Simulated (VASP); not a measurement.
# Fe (Fd-3m) in VASP: notebook

Fe is run at these levels: LDA; tasks: single point.

Program: VASP 6.6.1. These are calculated values, not measurements. Logs are shortened: lines on timing, memory, paths and dates and some standing lists are left out, and cuts for length are marked.

## 1. The cell of the first run

Symmetry: Fd-3m, No. 227, cubic system. The conventional cell has a = 4.880 Å, b = 4.880 Å, c = 4.880 Å, α = 90.00°, β = 90.00°, γ = 90.00°. Fe (site symmetry -43m) has 4 Fe at 2.11 Å within 2.8 Å.

## 2. Single point, LDA (volume scaled by 1.08)

INCAR

```
SYSTEM = Fe
  PREC = Accurate
  ENCUT = 600
  EDIFF = 1E-6
  ISMEAR = -1
  SIGMA = 0.1
  LREAL = .FALSE.
  LASPH = .TRUE.
  NELM = 120
  ALGO = Normal
  ISIF = 2
  LWAVE = .FALSE.
  LCHARG = .TRUE.
  GGA = CA
  LELF = .TRUE.
  LVHAR = .TRUE.
  NBANDS = 23
  GGA_COMPAT = .FALSE.
```

KPOINTS

```
regular mesh
0
G
  13 13 13
  0 0 0
```

POSCAR

```
Fe
1.0
    0.0000000000      2.4398842954      2.4398842954
    2.4398842954      0.0000000000      2.4398842954
    2.4398842954      2.4398842954      0.0000000000
Fe
2
Direct
    0.1250000000      0.1250000000      0.1250000000
    0.8750000000      0.8750000000      0.8750000000
```

Potentials or basis: VASP PAW LDA potentials, release 64 (Fe_sv).

Run with:

```bash
> cat potpaw_LDA.64/Fe_sv/POTCAR > POTCAR
> mpirun -np 1 vasp_std > vasp.out
```

OUTCAR:

```text
SYSTEM = Fe
   PREC = Accurate
   ENCUT = 600
   EDIFF = 1E-6
   ISMEAR = -1
   LREAL = .FALSE.
   LASPH = .TRUE.
   NELM = 120
   ISIF = 2
   GGA = CA

 ion  position               nearest neighbor table
   1  0.125  0.125  0.125-   2 2.11   2 2.11   2 2.11   2 2.11
   2  0.875  0.875  0.875-   1 2.11   1 2.11   1 2.11   1 2.11

  LATTYP: Found a face centered cubic cell.
 ALAT       =     4.8797685908

  Lattice vectors:

 A1 = (   0.0000000000,   2.4398842954,   2.4398842954)
 A2 = (   2.4398842954,   0.0000000000,   2.4398842954)
 A3 = (   2.4398842954,   2.4398842954,   0.0000000000)

Analysis of symmetry for initial positions (statically):
=====================================================================
 Subroutine PRICEL returns:
 Original cell was already a primitive cell.

 Routine SETGRP: Setting up the symmetry group for a
 face centered cubic supercell.

 Subroutine GETGRP returns: Found 48 space group operations
 (whereof 12 operations were pure point group operations)
 out of a pool of 48 trial point group operations.

The static configuration has the point symmetry D_3d.
 The point group associated with its full space group is O_h .

Analysis of symmetry for dynamics (positions and initial velocities):
=====================================================================
 Subroutine PRICEL returns:
 Original cell was already a primitive cell.

 Routine SETGRP: Setting up the symmetry group for a
 face centered cubic supercell.

 Subroutine GETGRP returns: Found 48 space group operations
 (whereof 12 operations were pure point group operations)
 out of a pool of 48 trial point group operations.

The dynamic configuration has the point symmetry D_3d.
 The point group associated with its full space group is O_h .

 Subroutine INISYM returns: Found 48 space group operations
 (whereof 12 operations are pure point group operations),
 and found     1 'primitive' translations

----------------------------------------------------------------------------------------

                                     Primitive cell

  volume of cell :      29.0494

  direct lattice vectors                    reciprocal lattice vectors
     0.000000000  2.439884295  2.439884295    -0.204927750  0.204927750  0.204927750
     2.439884295  0.000000000  2.439884295     0.204927750 -0.204927750  0.204927750
[... 74 lines left out ...]
   NGXF,Y,Z  is equivalent  to a cutoff of  26.98, 26.98, 26.98 a.u.
 SYSTEM =  Fe
   PREC   = accura    normal or accurate (medium, high low for compatibility)
   ISTART =      0    job   : 0-new  1-cont  2-samecut
   ICHARG =      2    charge: 1-file 2-atom 10-const
   ISPIN  =      1    spin polarized calculation?
   LNONCOLLINEAR =      F non collinear calculations
   LSORBIT =      F    spin-orbit coupling
   LASPH  =      T    aspherical Exc in radial PAW
   ENCUT  =  600.0 eV  44.10 Ry    6.64 a.u.   6.89  6.89  6.89*2*pi/ulx,y,z
   NELM   =    120;   NELMIN=  2; NELMDL= -5     # of ELM steps
   EDIFF  = 0.1E-05   stopping-criterion for ELM
   LREAL  =      F    real-space projection
   EDIFFG = 0.1E-04   stopping-criterion for IOM
   NSW    =      0    number of steps for IOM
   IBRION =     -1    ionic relax: 0-MD 1-quasi-New 2-CG
   NFREE  =      0    steps in history (QN), initial steepest desc. (CG)
   ISIF   =      2    stress and relaxation
   ISYM   =      2    0-nonsym 1-usesym 2-fastsym
   POTIM  = 0.5000    time-step for ionic-motion
   TEBEG  =    0.0;   TEEND  =   0.0 temperature during run
   PSTRESS=    0.0 pullay stress
   NELECT =      32.0000    total number of electrons
   NUPDOWN=      -1.0000    fix difference up-down
   EMIN   =  10.00;   EMAX   =-10.00  energy-range for DOS
   EFERMI =   0.00;   METHOD = LEGACY
   ISMEAR =    -1;   SIGMA  =   0.10  broadening in eV -4-tet -1-fermi 0-gaus
   EFERMI_NEDOS =   21; number of points for ismear=-14 and -15
   IALGO  =     38    algorithm
   IMIX   =      4    mixing-type and parameters
     AMIX     =   0.40;   BMIX     =  1.00
     AMIX_MAG =   1.60;   BMIX_MAG =  1.00
  volume/ion in A,a.u.               =      14.52        98.02
  Fermi-wavevector in a.u.,A,eV,Ry     =   1.690748  3.195051 38.894014  2.858629
  Thomas-Fermi vector in A             =   2.772639
   LORBIT       =      0    0 simple, 1 ext, 2 COOP (PROOUT), +10 PAW based schemes
   GGA     = CA    functional components
   LHFCALC =     F    Hartree Fock is set to
   AEXX    =    0.0000 exact exchange contribution
   IVDW    =     0    specifies the selected vdW correction
   LEPSILON=     F    determine dielectric tensor
   LRPA    =     F    only Hartree local field effects (RPA)
 non-spin polarized calculation
  energy-cutoff  :      600.00
  volume of cell :       29.05
 maximum number of plane-waves:       982
   NGX = 13   NGY = 13   NGZ = 13

 number of electron      31.9999985 magnetization

 Free energy of the ion-electron system (eV)
  ---------------------------------------------------
  ext. energy  EPLUGINS =         0.00000000
  ---------------------------------------------------
  free energy    TOTEN  =       -16.29732517 eV

  energy without entropy =      -16.21384056  energy(sigma->0) =      -16.25558286

 E-fermi :   8.0799     XC(G=0): -12.3209

 val. band max:        8.0654113681   @ k =   0.3846   0.0000   0.0000
 cond. band min:       8.0819812914   @ k =   0.2308   0.2308   0.0000
 fundamental gap:      0.0165699233
 Fermi energy:         8.0799236436

 k-point     1 :       0.0000    0.0000    0.0000
  band No.  band energies     occupation
      1     -78.0642      2.00000
      2     -77.6574      2.00000
      3     -44.7865      2.00000
      4     -44.7865      2.00000
      5     -44.7865      2.00000
      6     -44.1840      2.00000
[... 613 lines left out ...]
     22      16.9128      0.00000
     23      19.9887      0.00000

 [... further k-points ...]
[... 5 lines left out ...]
  --------------------------------------------------------------------------------------
  -------------------------------------------------------------------------------------
  Total       -2.6711217     -2.6711217     -2.6711217      0.0000000      0.0000000     -0.0000000
  in kB     -147.3216503   -147.3216503   -147.3216503      0.0000000      0.0000000     -0.0000000
  external PRESSURE =    -147.3216503 kB  Pullay stress =       0.0000000 kB

 VOLUME and BASIS-vectors are now :
 -----------------------------------------------------------------------------
  energy-cutoff  :      600.00
  volume of cell :       29.05
      direct lattice vectors                 reciprocal lattice vectors
     0.000000000  2.439884295  2.439884295    -0.204927750  0.204927750  0.204927750
     2.439884295  0.000000000  2.439884295     0.204927750 -0.204927750  0.204927750
     2.439884295  2.439884295  0.000000000     0.204927750  0.204927750 -0.204927750

 POSITION                                       TOTAL-FORCE (eV/Angst)
 -----------------------------------------------------------------------------------
      0.60997      0.60997      0.60997         0.000000      0.000000     -0.000000
      4.26980      4.26980      4.26980        -0.000000     -0.000000      0.000000
 -----------------------------------------------------------------------------------
    total drift:                                0.000000      0.000000     -0.000000

  FREE ENERGIE OF THE ION-ELECTRON SYSTEM (eV)
  ---------------------------------------------------
  free  energy   TOTEN  =       -16.2973251667 eV

  energy  without entropy=      -16.2138405586  energy(sigma->0) =      -16.25558286
```

stdout:

```text
POSCAR found type information on POSCAR Fe
 POSCAR found :  1 types and       2 ions
 scaLAPACK will be used
 LDA part: xc-table for (Slater(with rela. corr.)+CA(PZ))
 , standard interpolation
 POSCAR, INCAR and KPOINTS ok, starting setup
 FFT: planning ... GRIDC
 FFT: planning ... GRID_SOFT
 FFT: planning ... GRID
 WAVECAR not read
 entering main loop
```

It took 74 s on 1 thread of Intel Xeon Platinum 8488C (Sapphire Rapids), shared host; peak memory 0.17 GiB.

Results:

| Property | Result |
| --- | --- |
| Free energy | -16.2973 eV |
| Pressure | -14.7 GPa |
| Band gap on the k mesh | zero (band 16 reaches 8.45 eV, above the bottom of band 17 at 7.66 eV) |

Caveat: the cell differs from its parent crystal (volume scaled by 1.08); the run has no spin polarisation.

## 3. Single point, LDA

This run uses another cell than the first one, of 13.45 Å³/atom, 0.926 times its volume.

INCAR

```
SYSTEM = Fe
ALGO = Normal
EDIFF = 1E-6
ENCUT = 600
GGA = CA
GGA_COMPAT = .False.
ISIF = 2
ISMEAR = -1
LASPH = .True.
LCHARG = .False.
LREAL = .False.
LWAVE = .False.
NBANDS = 23
NELM = 120
PREC = Accurate
SIGMA = 0.1
```

KPOINTS

```
k-points
0
Gamma
  13 13 13
  0 0 0
```

POSCAR

```
Fe
1.0
    0.0000000000      2.3780883197      2.3780883197
    2.3780883197      0.0000000000      2.3780883197
    2.3780883197      2.3780883197      0.0000000000
Fe
2
Direct
    0.1250000000      0.1250000000      0.1250000000
    0.8750000000      0.8750000000      0.8750000000
```

Potentials or basis: VASP PAW LDA potentials, release 64 (Fe_sv).

Run with:

```bash
> cat potpaw_LDA.64/Fe_sv/POTCAR > POTCAR
> mpirun -np 1 vasp_std > vasp.out
```

Run time: 70 s. Hardware: 1 thread of Intel Xeon Platinum 8259CL at 2.50GHz (Skylake/Cascade Lake), shared host; peak memory 0.16 GiB.

The run converged. Its results:

```yaml
Free_energy: -16.3861 eV
Pressure: -2.6 GPa
Band_gap_on_the_k_mesh: zero (band 16 reaches 9.54 eV, above the bottom of band 17 at 8.67 eV)
```

Levels at points of the mesh, in eV from the Fermi level:
| k point | band 12 | band 13 | band 14 | band 15 | band 16 | band 17 | band 18 | band 19 | band 20 | band 21 |
| --- | --- | --- | --- | --- | --- | --- | --- | --- | --- | --- |
| (0.00, 0.00, 0.00) | -2.65 | -2.65 | -2.65 | -0.44 | -0.44 | -0.44 | 1.40 | 1.40 | 15.01 | 15.01 |

Caveat: the run has no spin polarisation. Spin polarisation is off, so any magnetic state and its effect on volume and gap are missing.
